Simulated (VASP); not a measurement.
# Cr in VASP: a series of runs, part 2 of 3

VASP 6.6.1. Earlier steps stand in the parts before.

## (3) Electric field gradients, PBE, collinear spin, ferromagnetic start

INCAR

```
SYSTEM = Cr
PREC = Accurate
ENCUT = 520
EDIFF = 1E-8
ISMEAR = -1
SIGMA = 0.05
LREAL = .FALSE.
LASPH = .TRUE.
NELM = 150
ALGO = Normal
ISIF = 2
LWAVE = .FALSE.
LCHARG = .FALSE.
ISPIN = 2
MAGMOM = 3
LORBIT = 11
LMAXMIX = 4
GGA = PE
LEFG = .TRUE.
NBANDS = 16
```

KPOINTS

```
regular mesh
0
G
  20 20 20
  0 0 0
```

POSCAR

```
Cr
1.0
    0.0000000000      1.8110967364      1.8110967364
    1.8110967364      0.0000000000      1.8110967364
    1.8110967364      1.8110967364      0.0000000000
Cr
1
Direct
    0.0000000000      0.0000000000      0.0000000000
```

Potentials or basis: VASP PAW PBE potentials, release 64 (Cr_pv).

On the command line:

```console
> cat potpaw_PBE.64/Cr_pv/POTCAR > POTCAR
> mpirun -np 1 vasp_std > vasp.out
```

OUTCAR:

```text
SYSTEM = Cr
   PREC = Accurate
   ENCUT = 520
   EDIFF = 1E-8
   ISMEAR = -1
   LREAL = .FALSE.
   LASPH = .TRUE.
   NELM = 150
   ISIF = 2
   ISPIN = 2
   LORBIT = 11
   GGA = PE

 ion  position               nearest neighbor table
   1  0.000  0.000  0.000-

  LATTYP: Found a face centered cubic cell.
 ALAT       =     3.6221934728

  Lattice vectors:

 A1 = (   0.0000000000,   1.8110967364,   1.8110967364)
 A2 = (   1.8110967364,   0.0000000000,   1.8110967364)
 A3 = (   1.8110967364,   1.8110967364,   0.0000000000)

Analysis of symmetry for initial positions (statically):
=====================================================================
 Subroutine PRICEL returns:
 Original cell was already a primitive cell.

 Routine SETGRP: Setting up the symmetry group for a
 face centered cubic supercell.

 Subroutine GETGRP returns: Found 48 space group operations
 (whereof 48 operations were pure point group operations)
 out of a pool of 48 trial point group operations.

The static configuration has the point symmetry O_h .

Analysis of symmetry for dynamics (positions and initial velocities):
=====================================================================
 Subroutine PRICEL returns:
 Original cell was already a primitive cell.

 Routine SETGRP: Setting up the symmetry group for a
 face centered cubic supercell.

 Subroutine GETGRP returns: Found 48 space group operations
 (whereof 48 operations were pure point group operations)
 out of a pool of 48 trial point group operations.

The dynamic configuration has the point symmetry O_h .

Analysis of structural, dynamic, and magnetic symmetry:
=====================================================================
 Subroutine PRICEL returns:
 Original cell was already a primitive cell.

 Routine SETGRP: Setting up the symmetry group for a
 face centered cubic supercell.

 Subroutine GETGRP returns: Found 48 space group operations
 (whereof 48 operations were pure point group operations)
 out of a pool of 48 trial point group operations.

The overall configuration has the point symmetry O_h .

 Subroutine INISYM returns: Found 48 space group operations
 (whereof 48 operations are pure point group operations),
 and found     1 'primitive' translations

----------------------------------------------------------------------------------------

                                     Primitive cell

  volume of cell :      11.8811

  direct lattice vectors                    reciprocal lattice vectors
     0.000000000  1.811096736  1.811096736    -0.276075811  0.276075811  0.276075811
     1.811096736  0.000000000  1.811096736     0.276075811 -0.276075811  0.276075811
     1.811096736  1.811096736  0.000000000     0.276075811  0.276075811 -0.276075811

  length of vectors
     2.561277567  2.561277567  2.561277567     0.478177331  0.478177331  0.478177331

  position of ions in fractional coordinates (direct lattice)
     0.000000000  0.000000000  0.000000000

  ion indices of the primitive-cell ions
   primitive index   ion index
                 1           1

----------------------------------------------------------------------------------------

 KPOINTS: regular mesh
[... 86 lines left out ...]
   IMIX   =      4    mixing-type and parameters
     AMIX     =   0.40;   BMIX     =  1.00
     AMIX_MAG =   1.60;   BMIX_MAG =  1.00
  volume/ion in A,a.u.               =      11.88        80.18
  Fermi-wavevector in a.u.,A,eV,Ry     =   1.642544  3.103958 36.707836  2.697950
  Thomas-Fermi vector in A             =   2.732828
   LORBIT       =     11    0 simple, 1 ext, 2 COOP (PROOUT), +10 PAW based schemes
   GGA     = PE    functional components
   LHFCALC =     F    Hartree Fock is set to
   AEXX    =    0.0000 exact exchange contribution
   IVDW    =     0    specifies the selected vdW correction
   LEPSILON=     F    determine dielectric tensor
   LRPA    =     F    only Hartree local field effects (RPA)
 spin polarized calculation
  energy-cutoff  :      520.00
  volume of cell :       11.88
 maximum number of plane-waves:       332
   NGX =  9   NGY =  9   NGZ =  9

 number of electron      12.0000010 magnetization       0.0004557

 Free energy of the ion-electron system (eV)
  ---------------------------------------------------
  ext. energy  EPLUGINS =         0.00000000
  ---------------------------------------------------
  free energy    TOTEN  =        -9.13055881 eV

  energy without entropy =       -9.11552361  energy(sigma->0) =       -9.12304121

 E-fermi :  10.3283     XC(G=0): -13.4958

 val. band max:       10.3240450994   @ k =   0.4500   0.1500   0.0500
 cond. band min:      10.3408066775   @ k =   0.2000   0.1500   0.0500
 fundamental gap:      0.0167615781
 Fermi energy:        10.3283392037

 spin component 1

 k-point     1 :       0.0000    0.0000    0.0000
  band No.  band energies     occupation
      1     -32.0377      1.00000
      2     -32.0377      1.00000
      3     -32.0377      1.00000
      4       2.8289      1.00000
      5       9.9041      0.99979
      6       9.9041      0.99979
[... 435 lines left out ...]
      5       9.7456      0.99999
      6       9.9186      0.99972
[... 8 lines left out ...]
     15      38.0607      0.00000
     16      39.0232      0.00000

 [... further k-points ...]

 spin component 2

 k-point     1 :       0.0000    0.0000    0.0000
  band No.  band energies     occupation
      1     -32.0372      1.00000
      2     -32.0372      1.00000
      3     -32.0372      1.00000
      4       2.8290      1.00000
      5       9.9045      0.99979
      6       9.9045      0.99979
[... 435 lines left out ...]
      5       9.7459      0.99999
      6       9.9189      0.99972
[... 8 lines left out ...]
     15      38.0608      0.00000
     16      39.0233      0.00000

 [... further k-points ...]
[... 5 lines left out ...]
  --------------------------------------------------------------------------------------
  -------------------------------------------------------------------------------------
  Total       -0.0334439     -0.0334439     -0.0334439     -0.0000000     -0.0000000      0.0000000
  in kB       -4.5099602     -4.5099602     -4.5099602     -0.0000000     -0.0000000      0.0000000
  external PRESSURE =      -4.5099602 kB  Pullay stress =       0.0000000 kB

 VOLUME and BASIS-vectors are now :
 -----------------------------------------------------------------------------
  energy-cutoff  :      520.00
  volume of cell :       11.88
      direct lattice vectors                 reciprocal lattice vectors
     0.000000000  1.811096736  1.811096736    -0.276075811  0.276075811  0.276075811
     1.811096736  0.000000000  1.811096736     0.276075811 -0.276075811  0.276075811
     1.811096736  1.811096736  0.000000000     0.276075811  0.276075811 -0.276075811

 POSITION                                       TOTAL-FORCE (eV/Angst)
 -----------------------------------------------------------------------------------
      0.00000      0.00000      0.00000        -0.000000      0.000000     -0.000000
 -----------------------------------------------------------------------------------
    total drift:                                0.000000      0.000000      0.000000

  FREE ENERGIE OF THE ION-ELECTRON SYSTEM (eV)
  ---------------------------------------------------
  free  energy   TOTEN  =        -9.1305588133 eV

  energy  without entropy=       -9.1155236110  energy(sigma->0) =       -9.12304121

 Electric field gradients (V/A^2)
---------------------------------------------------------------------
 ion       V_xx      V_yy      V_zz      V_xy      V_xz      V_yz
---------------------------------------------------------------------
   1       0.000     0.000     0.000    -0.002    -0.002    -0.002
---------------------------------------------------------------------

 Electric field gradients after diagonalization (V/A^2)
 (convention: |V_zz| > |V_xx| > |V_yy|)
----------------------------------------------------------------------
 ion       V_xx      V_yy      V_zz     asymmetry (V_yy - V_xx)/ V_zz
----------------------------------------------------------------------
   1       0.002     0.002    -0.003       0.000
----------------------------------------------------------------------

           NMR quadrupolar parameters

 Cq : quadrupolar parameter    Cq=e*Q*V_zz/h
 eta: asymmetry parameters     (V_yy - V_xx)/ V_zz
 Q  : nuclear electric quadrupole moment in mb (millibarn)
----------------------------------------------------------------------
 ion       Cq(MHz)       eta       Q (mb)
----------------------------------------------------------------------
   1      -0.000       0.000       1.000
----------------------------------------------------------------------

 total charge

# of ion       s       p       d       tot
------------------------------------------
    1        0.441   6.373   4.198  11.012

 magnetization (x)

# of ion       s       p       d       tot
------------------------------------------
    1       -0.000   0.000   0.000   0.000
```

OSZICAR:

```text
N       E                     dE             d eps       ncg     rms          rms(c)
DAV:   1     0.814948887563E+02    0.81495E+02   -0.62290E+03 16800   0.857E+02
DAV:   2    -0.816108680253E+01   -0.89656E+02   -0.85200E+02 17864   0.246E+02
DAV:   3    -0.967100107496E+01   -0.15099E+01   -0.15062E+01 18560   0.351E+01
DAV:   4    -0.967638334836E+01   -0.53823E-02   -0.53821E-02 19424   0.209E+00
DAV:   5    -0.967642395247E+01   -0.40604E-04   -0.40603E-04 18976   0.163E-01    0.156E+01
DAV:   6    -0.907983879351E+01    0.59659E+00   -0.19793E+00 16696   0.235E+01    0.341E+00
DAV:   7    -0.911897329184E+01   -0.39134E-01   -0.10708E-01 17472   0.306E+00    0.248E+00
DAV:   8    -0.913038145420E+01   -0.11408E-01   -0.60771E-03 17888   0.103E+00    0.909E-01
DAV:   9    -0.912986898531E+01    0.51247E-03   -0.27911E-03 19024   0.732E-01    0.225E-01
DAV:  10    -0.913053596322E+01   -0.66698E-03   -0.78008E-04 17640   0.253E-01    0.712E-02
DAV:  11    -0.913055668441E+01   -0.20721E-04   -0.13278E-05 19352   0.308E-02    0.325E-02
DAV:  12    -0.913056030390E+01   -0.36195E-05   -0.42114E-06 17696   0.286E-02    0.708E-03
DAV:  13    -0.913055880655E+01    0.14974E-05   -0.82622E-07 17288   0.747E-03    0.230E-03
DAV:  14    -0.913055881330E+01   -0.67528E-08   -0.33022E-08 20072   0.209E-03
   1 F= -.91305588E+01 E0= -.91230412E+01  d E =-.150352E-01  mag=     0.0000
```

Wall time 52 s (1 thread of Intel Xeon 6975P-C, shared host); peak memory 0.19 GiB.

Results:

| Property | Result |
| --- | --- |
| Free energy | -9.1306 eV |
| Pressure | -0.5 GPa |
| Band gap on the k mesh | zero (filled and empty bands overlap) |
| Net moment | 0.00 μB per cell |
| Valence electrons inside the program's atomic spheres | Cr 11.01 |

Caveat: the starting moments collapsed, and a magnetic state may lie lower; without QUAD_EFG the Cq values of the log hold for a quadrupole moment of 1 mb, not for the nuclei.

## (4) Electric field gradients, PBE, collinear spin, ferromagnetic start (volume scaled by 1.02)

INCAR

```
  PREC = Accurate
  ENCUT = 520
  EDIFF = 1E-8
  ISMEAR = -1
  SIGMA = 0.05
  LREAL = False
  LASPH = True
  NELM = 150
  ALGO = Normal
  ISIF = 2
  LWAVE = False
  LCHARG = False
  ISPIN = 2
  MAGMOM = 3
  LORBIT = 11
  LMAXMIX = 4
  GGA = PE
  LEFG = True
  NBANDS = 16
```

KPOINTS

```
Automatic mesh
0
Gamma
  20 20 20
```

POSCAR

```
Cr
1.0
    0.0000000000      1.8230911041      1.8230911041
    1.8230911041      0.0000000000      1.8230911041
    1.8230911041      1.8230911041      0.0000000000
Cr
1
Direct
    0.0000000000      0.0000000000      0.0000000000
```

Potentials or basis: VASP PAW PBE potentials, release 64 (Cr_pv).

On the command line:

```console
> cat potpaw_PBE.64/Cr_pv/POTCAR > POTCAR
> mpirun -np 1 vasp_std > vasp.out
```

OUTCAR:

```text
PREC = Accurate
   ENCUT = 520
   EDIFF = 1E-8
   ISMEAR = -1
   LREAL = False
   LASPH = True
   NELM = 150
   ISIF = 2
   ISPIN = 2
   LORBIT = 11
   GGA = PE

 ion  position               nearest neighbor table
   1  0.000  0.000  0.000-

  LATTYP: Found a face centered cubic cell.
 ALAT       =     3.6461822082

  Lattice vectors:

 A1 = (   0.0000000000,   1.8230911041,   1.8230911041)
[... 1142 lines left out ...]
  free  energy   TOTEN  =        -9.1266065796 eV

  energy  without entropy=       -9.1110711403  energy(sigma->0) =       -9.11883886

 Electric field gradients (V/A^2)
---------------------------------------------------------------------
 ion       V_xx      V_yy      V_zz      V_xy      V_xz      V_yz
---------------------------------------------------------------------
   1      -0.000    -0.000     0.000    -0.001    -0.001    -0.001
---------------------------------------------------------------------

 Electric field gradients after diagonalization (V/A^2)
 (convention: |V_zz| > |V_xx| > |V_yy|)
----------------------------------------------------------------------
 ion       V_xx      V_yy      V_zz     asymmetry (V_yy - V_xx)/ V_zz
----------------------------------------------------------------------
   1       0.001     0.001    -0.002       0.000
----------------------------------------------------------------------

           NMR quadrupolar parameters

 Cq : quadrupolar parameter    Cq=e*Q*V_zz/h
 eta: asymmetry parameters     (V_yy - V_xx)/ V_zz
 Q  : nuclear electric quadrupole moment in mb (millibarn)
----------------------------------------------------------------------
 ion       Cq(MHz)       eta       Q (mb)
----------------------------------------------------------------------
   1      -0.000       0.000       1.000
----------------------------------------------------------------------

 total charge

# of ion       s       p       d       tot
------------------------------------------
    1        0.434   6.362   4.175  10.971

 magnetization (x)

# of ion       s       p       d       tot
------------------------------------------
    1        0.000   0.000   0.000   0.000
```

OSZICAR:

```text
N       E                     dE             d eps       ncg     rms          rms(c)
DAV:   1     0.829812700981E+02    0.82981E+02   -0.62520E+03 16640   0.856E+02
DAV:   2    -0.819606164810E+01   -0.91177E+02   -0.86805E+02 18088   0.247E+02
DAV:   3    -0.971270040587E+01   -0.15166E+01   -0.15127E+01 18560   0.352E+01
DAV:   4    -0.971821976720E+01   -0.55194E-02   -0.55192E-02 19624   0.211E+00
DAV:   5    -0.971826317728E+01   -0.43410E-04   -0.43410E-04 18856   0.168E-01    0.154E+01
DAV:   6    -0.907336911353E+01    0.64489E+00   -0.20376E+00 16696   0.238E+01    0.339E+00
DAV:   7    -0.911474720395E+01   -0.41378E-01   -0.10853E-01 17488   0.305E+00    0.244E+00
DAV:   8    -0.912579897842E+01   -0.11052E-01   -0.58589E-03 18112   0.103E+00    0.924E-01
DAV:   9    -0.912578504691E+01    0.13932E-04   -0.27814E-03 19152   0.735E-01    0.224E-01
DAV:  10    -0.912652606058E+01   -0.74101E-03   -0.83277E-04 17504   0.258E-01    0.892E-02
DAV:  11    -0.912658142987E+01   -0.55369E-04   -0.19161E-05 19904   0.384E-02    0.475E-02
DAV:  12    -0.912660502463E+01   -0.23595E-04   -0.79490E-06 17224   0.445E-02    0.113E-02
DAV:  13    -0.912660565452E+01   -0.62988E-06   -0.21561E-06 18224   0.116E-02    0.538E-03
DAV:  14    -0.912660628760E+01   -0.63308E-06   -0.18242E-07 20176   0.554E-03    0.141E-03
DAV:  15    -0.912660655497E+01   -0.26737E-06   -0.34973E-08 17608   0.175E-03    0.189E-04
DAV:  16    -0.912660657963E+01   -0.24657E-07   -0.30888E-09  9072   0.448E-04    0.925E-05
DAV:  17    -0.912660657964E+01   -0.10004E-10   -0.20807E-10  8456   0.127E-04
   1 F= -.91266066E+01 E0= -.91188389E+01  d E =-.155354E-01  mag=    -0.0000
```

stdout:

```text
POSCAR found type information on POSCAR Cr
 POSCAR found :  1 types and       1 ions
 scaLAPACK will be used
 LDA part: xc-table for (Slater+PW92), standard interpolation
 POSCAR, INCAR and KPOINTS ok, starting setup
 FFT: planning ... GRIDC
 FFT: planning ... GRID_SOFT
 FFT: planning ... GRID
 WAVECAR not read
 entering main loop
ion   1
```

It took 63 s on 1 thread of Intel Xeon 6975P-C, shared host; peak memory 0.19 GiB.

What came out:

```yaml
Free_energy: -9.1266 eV
Pressure: -4.9 GPa
Band_gap_on_the_k_mesh: zero (filled and empty bands overlap)
Net_moment: 0.00 μB per cell
Valence_electrons_inside_the_program's_atomic_spheres: Cr 10.97
```

Levels at points of the mesh, in eV from the Fermi level:
Spin up:
```csv
k point,band 4,band 5,band 6,band 7,band 8,band 9
"(0.00, 0.00, 0.00)",-7.43,-0.41,-0.41,-0.41,1.30,1.30
"(0.50, 0.00, 0.00)",-3.82,-0.53,-0.53,0.79,2.46,2.46
"(0.50, 0.50, 0.00)",-3.99,-3.17,2.43,2.76,2.76,3.61
```
Spin down:
```csv
k point,band 3,band 4,band 5,band 6,band 7,band 8,band 9,band 10
"(0.00, 0.00, 0.00)",-42.40,-7.43,-0.41,-0.41,-0.41,1.30,1.30,7.50
"(0.50, 0.00, 0.00)",-42.50,-3.82,-0.53,-0.53,0.79,2.46,2.46,7.49
"(0.50, 0.50, 0.00)",-42.68,-3.99,-3.17,2.43,2.76,2.76,3.61,7.50
```

Caveat: the starting moments collapsed, and a magnetic state may lie lower; without QUAD_EFG the Cq values of the log hold for a quadrupole moment of 1 mb, not for the nuclei.

[end of part 2 of 3]
